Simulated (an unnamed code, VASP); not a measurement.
# One calculation of Hg, two programs

```xyz
4
Lattice="3.2837 0.0000 0.0000 -1.6418 2.8437 0.0000 0.0000 0.0000 10.9383" Properties=species:S:1:pos:R:3 pbc="T T T"
Hg    0.0000    0.0000    0.0000
Hg    0.0000    1.8958    2.7346
Hg    0.0000    0.0000    5.4692
Hg    1.6418    0.9479    8.2038
```

Alike in both runs: task single point; functional PBE; dispersion D3(BJ); k mesh 18 × 18 × 6; occupations gaussian, width 0.15 eV; no spin polarisation.

```csv
,VASP,unnamed code
version,VASP 6.6.1,unnamed code
potentials or method,"VASP PAW PBE potentials, release 64 (Hg)","scalar-relativistic, plane waves, PAW"
plane-wave cutoff (eV),520,420
valence electrons in the cell,48,80
```

```tsv
	VASP	unnamed code	unnamed code less VASP
gap on the k mesh at the Fermi level (eV)	none	none	-
pressure (GPa)	0.1	-0.1	-0.21
traceless stress, the component that is largest in VASP (GPa)	-0.43	-0.41	+0.020
```

A gap of «none» marks a metal or a gap that the smearing closes. VASP's potentials hold 48 valence electrons a cell and the unnamed code's 80, so a difference there can come from the potentials and not from the codes.

Spin-orbit coupling is off throughout.
